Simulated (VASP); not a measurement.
A run of VASP 6.6.1:

The input INCAR:

```
ALGO = Normal
DIPOL = 0.5 0.5 0.303
EDIFF = 1E-7
ENCUT = 520
GGA = PE
IDIPOL = 3
ISIF = 2
ISMEAR = 0
LASPH = T
LCHARG = F
LDIPOL = T
LREAL = F
LWAVE = F
NBANDS = 18
NELM = 60
PREC = Accurate
SIGMA = 0.01
```

File KPOINTS:

```
k-points
0
Gamma
  9 9 1
```

The input POSCAR:

```
HfO2
1.0
    3.0960358552      0.0000000000      0.0000000000
   -1.5480179276      2.6812457016      0.0000000000
    0.0000000000      0.0000000000     29.6840926408
Hf O
1 2
Direct
    0.3333333333      0.6666666667      0.3031926934
    0.6666666667      0.3333333333      0.3420346023
    0.6666666667      0.3333333333      0.2643507846
```

Potentials or basis: VASP PAW PBE potentials, release 64 (Hf_pv, O).

Run with:

```console
$ cat potpaw_PBE.64/Hf_pv/POTCAR potpaw_PBE.64/O/POTCAR > POTCAR
$ mpirun -np 1 vasp_std > vasp.out
```

Hardware: 1 thread of Intel(R) Xeon(R) Platinum 8259CL CPU @ 2.50GHz (Skylake/Cascade Lake) (shared host).

**Question.** Estimate the wall time of this run.

**Answer.** Run time: 73 s on 1 thread of Intel(R) Xeon(R) Platinum 8259CL CPU @ 2.50GHz (Skylake/Cascade Lake), on a shared host, peak memory 0.35 GiB. Counts: scf iterations 24, k points 12.
